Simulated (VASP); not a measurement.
# OsSe (Imm2) in VASP: single point with PBE

Aim: the single point of OsSe with PBE.

All numbers are computed with VASP 6.6.1; they aren't measurements. Logs are shortened: lines on timing, memory, paths and dates and some standing lists are left out, and cuts for length are marked.

### 1 The cell of the first run

The structure is orthorhombic, space group Imm2 (No. 44). Conventional cell: a = 3.896 Å, b = 3.896 Å, c = 5.509 Å, α = 90.00°, β = 90.00°, γ = 90.00°. Within 3.0 Å of Os (site symmetry mm2) lie 4 Se at 2.28 to 2.51 Å. Within 3.0 Å of Se (site symmetry mm2) lie 4 Os at 2.28 to 2.51 Å.

### 2 Single point, PBE, collinear spin (atom 2 (Se) moved 0.2 Å along y)

Contents of INCAR:

```
PREC = Accurate
ENCUT = 520
EDIFF = 1E-7
ISMEAR = 0
SIGMA = 0.05
LREAL = False
LASPH = True
NELM = 150
ALGO = Normal
ISIF = 2
LWAVE = False
LCHARG = False
ISPIN = 2
MAGMOM = 0.05 0
LORBIT = 11
LMAXMIX = 4
GGA = PE
NBANDS = 18
```

Contents of KPOINTS:

```
regular mesh
0
Gamma
  10 10 10
```

Contents of POSCAR:

```
OsSe
1.0
    0.0000000000      2.7546421506      2.7546421506
    2.7546421506      0.0000000000      2.7546421506
    2.7546421506      2.7546421506      0.0000000000
Os Se
1 1
Direct
    0.0000000000      0.0000000000      0.0000000000
    0.2863023560      0.2136976440      0.2863023560
```

Potentials or basis: VASP PAW PBE potentials, release 64 (Os, Se).

Command:

```console
> cat potpaw_PBE.64/Os/POTCAR potpaw_PBE.64/Se/POTCAR > POTCAR
> mpirun -np 1 vasp_std > vasp.out
```

OUTCAR:

```text
PREC = Accurate
   ENCUT = 520
   EDIFF = 1E-7
   ISMEAR = 0
   LREAL = False
   LASPH = True
   NELM = 150
   ISIF = 2
   ISPIN = 2
   LORBIT = 11
   GGA = PE

 ion  position               nearest neighbor table
   1  0.000  0.000  0.000-   2 2.28   2 2.28   2 2.51   2 2.51
   2  0.286  0.214  0.286-   1 2.28   1 2.28   1 2.51   1 2.51

  LATTYP: Found a face centered cubic cell.
 ALAT       =     5.5092843012

  Lattice vectors:

 A1 = (   0.0000000000,   2.7546421506,   2.7546421506)
 A2 = (   2.7546421506,   0.0000000000,   2.7546421506)
 A3 = (   2.7546421506,   2.7546421506,   0.0000000000)

Analysis of symmetry for initial positions (statically):
=====================================================================
 Subroutine PRICEL returns:
 Original cell was already a primitive cell.

 Routine SETGRP: Setting up the symmetry group for a
 face centered cubic supercell.

 Subroutine GETGRP returns: Found  4 space group operations
 (whereof  4 operations were pure point group operations)
 out of a pool of 48 trial point group operations.

The static configuration has the point symmetry C_2v.

Analysis of symmetry for dynamics (positions and initial velocities):
=====================================================================
 Subroutine PRICEL returns:
 Original cell was already a primitive cell.

 Routine SETGRP: Setting up the symmetry group for a
 face centered cubic supercell.

 Subroutine GETGRP returns: Found  4 space group operations
 (whereof  4 operations were pure point group operations)
 out of a pool of 48 trial point group operations.

The dynamic configuration has the point symmetry C_2v.

Analysis of structural, dynamic, and magnetic symmetry:
=====================================================================
 Subroutine PRICEL returns:
 Original cell was already a primitive cell.

 Routine SETGRP: Setting up the symmetry group for a
 face centered cubic supercell.

 Subroutine GETGRP returns: Found  4 space group operations
 (whereof  4 operations were pure point group operations)
 out of a pool of 48 trial point group operations.

The overall configuration has the point symmetry C_2v.

 Subroutine INISYM returns: Found  4 space group operations
 (whereof  4 operations are pure point group operations),
 and found     1 'primitive' translations

----------------------------------------------------------------------------------------

                                     Primitive cell

  volume of cell :      41.8047

  direct lattice vectors                    reciprocal lattice vectors
     0.000000000  2.754642151  2.754642151    -0.181511780  0.181511780  0.181511780
     2.754642151  0.000000000  2.754642151     0.181511780 -0.181511780  0.181511780
     2.754642151  2.754642151  0.000000000     0.181511780  0.181511780 -0.181511780

  length of vectors
     3.895652289  3.895652289  3.895652289     0.314387625  0.314387625  0.314387625

  position of ions in fractional coordinates (direct lattice)
     0.000000000  0.000000000  0.000000000
     0.286302356  0.213697644  0.286302356

  ion indices of the primitive-cell ions
   primitive index   ion index
                 1           1
                 2           2

----------------------------------------------------------------------------------------

 KPOINTS: regular mesh

Automatic generation of k-mesh.
 Grid dimensions read from file:
 generate k-points for:   10   10   10

 Generating k-lattice:

  Cartesian coordinates                     Fractional coordinates (reciprocal lattice)
    -0.018151178  0.018151178  0.018151178     0.100000000  0.000000000  0.000000000
     0.018151178 -0.018151178  0.018151178     0.000000000  0.100000000  0.000000000
     0.018151178  0.018151178 -0.018151178     0.000000000  0.000000000  0.100000000

  Length of vectors
     0.031438763  0.031438763  0.031438763

  Shift w.r.t. Gamma in fractional coordinates (k-lattice)
     0.000000000  0.000000000  0.000000000

 Subroutine IBZKPT returns following result:
 ===========================================

 Found    171 irreducible k-points:

 Following reciprocal coordinates:
            Coordinates               Weight
  0.000000  0.000000  0.000000      1.000000
  0.100000  0.000000  0.000000      4.000000
  0.000000  0.100000  0.000000      4.000000
  0.200000  0.000000  0.000000      4.000000
  0.000000  0.200000  0.000000      4.000000
  0.300000  0.000000  0.000000      4.000000
[... 16 lines left out ...]
  0.000000  0.400000  0.100000      8.000000
  0.100000  0.000000  0.400000      4.000000
 [... further k-points ...]
   k-points           NKPTS =    171   k-points in BZ     NKDIM =    171   number of bands    NBANDS=     18
   number of dos      NEDOS =    301   number of ions     NIONS =      2
   total plane-waves  NPLWV =  27000
   dimension x,y,z NGX =    30 NGY =   30 NGZ =   30
   dimension x,y,z NGXF=    60 NGYF=   60 NGZF=   60
   ions per type =               1   1
   NGX,Y,Z   is equivalent  to a cutoff of  12.80, 12.80, 12.80 a.u.
   NGXF,Y,Z  is equivalent  to a cutoff of  25.60, 25.60, 25.60 a.u.
 SYSTEM =  unknown system
   PREC   = accura    normal or accurate (medium, high low for compatibility)
   ISTART =      0    job   : 0-new  1-cont  2-samecut
   ICHARG =      2    charge: 1-file 2-atom 10-const
   ISPIN  =      2    spin polarized calculation?
   LNONCOLLINEAR =      F non collinear calculations
   LSORBIT =      F    spin-orbit coupling
   LASPH  =      T    aspherical Exc in radial PAW
   ENCUT  =  520.0 eV  38.22 Ry    6.18 a.u.   7.24  7.24  7.24*2*pi/ulx,y,z
   NELM   =    150;   NELMIN=  2; NELMDL= -5     # of ELM steps
   EDIFF  = 0.1E-06   stopping-criterion for ELM
   LREAL  =      F    real-space projection
   EDIFFG = 0.1E-05   stopping-criterion for IOM
   NSW    =      0    number of steps for IOM
   IBRION =     -1    ionic relax: 0-MD 1-quasi-New 2-CG
   NFREE  =      0    steps in history (QN), initial steepest desc. (CG)
   ISIF   =      2    stress and relaxation
   ISYM   =      2    0-nonsym 1-usesym 2-fastsym
   POTIM  = 0.5000    time-step for ionic-motion
   TEBEG  =    0.0;   TEEND  =   0.0 temperature during run
   PSTRESS=    0.0 pullay stress
   NELECT =      14.0000    total number of electrons
   NUPDOWN=      -1.0000    fix difference up-down
   EMIN   =  10.00;   EMAX   =-10.00  energy-range for DOS
   EFERMI =   0.00;   METHOD = LEGACY
   ISMEAR =     0;   SIGMA  =   0.05  broadening in eV -4-tet -1-fermi 0-gaus
   EFERMI_NEDOS =   21; number of points for ismear=-14 and -15
   IALGO  =     38    algorithm
   IMIX   =      4    mixing-type and parameters
     AMIX     =   0.40;   BMIX     =  1.00
     AMIX_MAG =   1.60;   BMIX_MAG =  1.00
  volume/ion in A,a.u.               =      20.90       141.06
  Fermi-wavevector in a.u.,A,eV,Ry     =   1.136865  2.148364 17.585021  1.292463
  Thomas-Fermi vector in A             =   2.273570
   LORBIT       =     11    0 simple, 1 ext, 2 COOP (PROOUT), +10 PAW based schemes
   GGA     = PE    functional components
   LHFCALC =     F    Hartree Fock is set to
   AEXX    =    0.0000 exact exchange contribution
   IVDW    =     0    specifies the selected vdW correction
   LEPSILON=     F    determine dielectric tensor
   LRPA    =     F    only Hartree local field effects (RPA)
 spin polarized calculation
 Gauss-broadening in eV      SIGMA  =   0.05
  energy-cutoff  :      520.00
  volume of cell :       41.80
 maximum number of plane-waves:      1158
 NGX is ok and might be reduce to    30
   NGX = 15   NGY = 15   NGZ = 15

 number of electron      14.0000000 magnetization       0.0000435

 number of electron      14.0000000 magnetization      -0.0000045

 Free energy of the ion-electron system (eV)
  ---------------------------------------------------
  ext. energy  EPLUGINS =         0.00000000
  ---------------------------------------------------
  free energy    TOTEN  =       -13.08904728 eV

  energy without entropy =      -13.08654730  energy(sigma->0) =      -13.08779729

 E-fermi :   5.4210     XC(G=0): -10.6709

 val. band max:        5.4161815730   @ k =   0.3000   0.1000  -0.3000
 cond. band min:       5.4237720548   @ k =   0.3000   0.1000   0.0000
 fundamental gap:      0.0075904817
 Fermi energy:         5.4210113699

 spin component 1

 k-point     1 :       0.0000    0.0000    0.0000
  band No.  band energies     occupation
      1     -10.3907      1.00000
      2      -0.8288      1.00000
      3      -0.5630      1.00000
      4      -0.0353      1.00000
      5       3.4853      1.00000
      6       3.6662      1.00000
[... 10 lines left out ...]
     17      19.1884      0.00000
     18      19.9550      0.00000

 k-point     2 :       0.1000    0.0000    0.0000
  band No.  band energies     occupation
      1     -10.3072      1.00000
      2      -0.9285      1.00000
      3      -0.5088      1.00000
      4       0.0019      1.00000
      5       3.4447      1.00000
      6       3.6039      1.00000
[... 10 lines left out ...]
     17      19.0254      0.00000
     18      20.8281      0.00000

 k-point     3 :       0.0000    0.1000    0.0000
  band No.  band energies     occupation
      1     -10.3216      1.00000
      2      -0.7814      1.00000
      3      -0.6151      1.00000
      4      -0.1271      1.00000
      5       3.4619      1.00000
      6       3.6567      1.00000
[... 10 lines left out ...]
     17      19.1999      0.00000
     18      20.6315      0.00000

 k-point     4 :       0.2000    0.0000    0.0000
  band No.  band energies     occupation
      1     -10.0807      1.00000
      2      -1.1910      1.00000
      3      -0.2966      1.00000
      4       0.0849      1.00000
      5       3.4095      1.00000
      6       3.4804      1.00000
[... 375 lines left out ...]
      4       0.2673      1.00000
      5       3.3314      1.00000
      6       3.6858      1.00000
[... 10 lines left out ...]
     17      22.2424      0.00000
     18      22.7414      0.00000

 k-point    23 :       0.0000    0.4000    0.1000
  band No.  band energies     occupation
      1      -9.6989      1.00000
      2      -1.1781      1.00000
      3      -0.4683      1.00000
      4      -0.2398      1.00000
      5       3.4228      1.00000
      6       4.0840      1.00000
[... 10 lines left out ...]
     17      21.9544      0.00000
     18      22.4154      0.00000

 k-point    24 :       0.1000    0.0000    0.4000
  band No.  band energies     occupation
      1      -9.5828      1.00000
      2      -1.4819      1.00000
      3      -0.0147      1.00000
      4       0.2667      1.00000
      5       3.2700      1.00000
      6       3.9029      1.00000
[... 10 lines left out ...]
     17      22.0323      0.00000
     18      22.7741      0.00000

 [... further k-points ...]

 spin component 2

 k-point     1 :       0.0000    0.0000    0.0000
  band No.  band energies     occupation
      1     -10.3907      1.00000
      2      -0.8288      1.00000
      3      -0.5630      1.00000
      4      -0.0353      1.00000
      5       3.4853      1.00000
      6       3.6662      1.00000
[... 10 lines left out ...]
     17      19.1884      0.00000
     18      19.9550      0.00000

 k-point     2 :       0.1000    0.0000    0.0000
  band No.  band energies     occupation
      1     -10.3072      1.00000
      2      -0.9285      1.00000
      3      -0.5088      1.00000
      4       0.0019      1.00000
      5       3.4447      1.00000
      6       3.6039      1.00000
[... 10 lines left out ...]
     17      19.0254      0.00000
     18      20.8283      0.00000

 k-point     3 :       0.0000    0.1000    0.0000
  band No.  band energies     occupation
      1     -10.3216      1.00000
      2      -0.7814      1.00000
      3      -0.6151      1.00000
      4      -0.1271      1.00000
      5       3.4619      1.00000
      6       3.6567      1.00000
[... 10 lines left out ...]
     17      19.1999      0.00000
     18      20.6314      0.00000

 k-point     4 :       0.2000    0.0000    0.0000
  band No.  band energies     occupation
      1     -10.0807      1.00000
      2      -1.1910      1.00000
      3      -0.2966      1.00000
      4       0.0849      1.00000
      5       3.4095      1.00000
      6       3.4804      1.00000
[... 375 lines left out ...]
      4       0.2673      1.00000
      5       3.3314      1.00000
      6       3.6858      1.00000
[... 10 lines left out ...]
     17      22.2424      0.00000
     18      22.7414      0.00000

 k-point    23 :       0.0000    0.4000    0.1000
  band No.  band energies     occupation
      1      -9.6989      1.00000
      2      -1.1781      1.00000
      3      -0.4683      1.00000
      4      -0.2398      1.00000
      5       3.4228      1.00000
      6       4.0840      1.00000
[... 10 lines left out ...]
     17      21.9544      0.00000
     18      22.4154      0.00000

 k-point    24 :       0.1000    0.0000    0.4000
  band No.  band energies     occupation
      1      -9.5828      1.00000
      2      -1.4819      1.00000
      3      -0.0147      1.00000
      4       0.2667      1.00000
      5       3.2700      1.00000
      6       3.9029      1.00000
[... 10 lines left out ...]
     17      22.0323      0.00000
     18      22.7741      0.00000

 [... further k-points ...]
[... 5 lines left out ...]
  --------------------------------------------------------------------------------------
  -------------------------------------------------------------------------------------
  Total        1.3354451      0.6259214      1.3354451     -0.0000000      0.0000000     -3.3041794
  in kB       51.1812709     23.9885956     51.1812709     -0.0000000      0.0000000   -126.6335079
  external PRESSURE =      42.1170458 kB  Pullay stress =       0.0000000 kB

 VOLUME and BASIS-vectors are now :
 -----------------------------------------------------------------------------
  energy-cutoff  :      520.00
  volume of cell :       41.80
      direct lattice vectors                 reciprocal lattice vectors
     0.000000000  2.754642151  2.754642151    -0.181511780  0.181511780  0.181511780
     2.754642151  0.000000000  2.754642151     0.181511780 -0.181511780  0.181511780
     2.754642151  2.754642151  0.000000000     0.181511780  0.181511780 -0.181511780

 POSITION                                       TOTAL-FORCE (eV/Angst)
 -----------------------------------------------------------------------------------
      0.00000      0.00000      0.00000         0.000000      3.158759      0.000000
      1.37732      1.57732      1.37732         0.000000     -3.158759      0.000000
 -----------------------------------------------------------------------------------
    total drift:                               -0.000000      0.000019     -0.000000

  FREE ENERGIE OF THE ION-ELECTRON SYSTEM (eV)
  ---------------------------------------------------
  free  energy   TOTEN  =       -13.0890472837 eV

  energy  without entropy=      -13.0865472969  energy(sigma->0) =      -13.08779729

 total charge

# of ion       s       p       d       tot
------------------------------------------
    1        0.597   0.465   6.264   7.326
    2        1.424   2.329   0.199   3.952
--------------------------------------------------
tot          2.021   2.795   6.463  11.279

 magnetization (x)

# of ion       s       p       d       tot
------------------------------------------
    1        0.000   0.000   0.000   0.000
    2        0.000  -0.000   0.000  -0.000
--------------------------------------------------
tot          0.000  -0.000   0.000   0.000
```

Wall time 3.4 min (1 thread of Intel Xeon 8259CL, shared host); peak memory 0.34 GiB.

Results:

| Quantity | Value |
| --- | --- |
| Free energy | -13.0890 eV |
| Pressure | 4.2 GPa |
| Largest force | 3.159 eV/Å |
| Band gap on the k mesh | zero (filled and empty bands overlap) |
| Net moment | 0.00 μB per cell |
| Valence electrons inside the program's atomic spheres | Os 7.33; Se 3.95 |

Forces in eV/Å, atoms in the order of the input:
```
Os   0.000  3.159  0.000
Se   0.000 -3.159  0.000
```

Caveat: the cell differs from its parent crystal (atom 2 (Se) moved 0.2 Å along y); the cell stands under pressure; spin-orbit coupling is left out, which moves the levels of the heavy elements; forces of over 1 eV/Å act on the atoms, so gaps and moduli don't describe the material at rest.
